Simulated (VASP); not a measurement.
Set up this calculation in VASP 6.6.1, as the native input.

```
Task                   : single point
Functional             : PBE
Potentials or basis    : VASP PAW PBE potentials, release 64 (Ca_sv, Au)
Cutoff                 : 520 eV
k mesh                 : 4 × 4 × 4
Occupations            : gaussian, width 0.1 eV
Spin                   : no spin polarisation
Dipole correction      : no
Further INCAR settings : ALGO = Normal; EDIFF = 1e-06; NBANDS = 34
```

The structure of Ca4Au lies in POSCAR:

```
Ca4Au
1.0
   -3.5759876156      3.5759876156      3.5759876156
    3.5759876156     -3.5759876156      3.5759876156
    3.5759876156      3.5759876156     -3.5759876156
Ca Au
4 1
Direct
    0.0000000000      0.5012008864      0.0000000000
    0.4987991136      0.4987991136      0.4987991136
    0.0000000000      0.0000000000      0.5012008864
    0.5012008864      0.0000000000      0.0000000000
    0.0000000000      0.0000000000      0.0000000000
```

The cell was generated, and may not be a known phase.

One way to write it, as run:

INCAR

```
  PREC = Accurate
  ENCUT = 520
  EDIFF = 1E-6
  ISMEAR = 0
  SIGMA = 0.1
  LREAL = False
  LASPH = True
  NELM = 60
  ALGO = Normal
  ISIF = 2
  LWAVE = False
  LCHARG = False
  GGA = PE
  NBANDS = 34
```

KPOINTS

```
regular mesh
0
Gamma
  4 4 4
```

Potentials or basis: VASP PAW PBE potentials, release 64 (Ca_sv, Au).

Command:

```bash
$ cat potpaw_PBE.64/Ca_sv/POTCAR potpaw_PBE.64/Au/POTCAR > POTCAR
$ mpirun -np 1 vasp_std > vasp.out
```

It gave:

```yaml
Pressure: 0.1 GPa
Largest_force: 0.011 eV/Å
Band_gap_on_the_k_mesh: zero (an odd number of electrons rules out a gap without spin polarisation)
```

Caveat: spin-orbit coupling is left out, which moves the levels of the heavy elements.

It took 67 s on 1 thread of Intel Xeon 8259CL (shared host), peak memory 0.33 GiB.
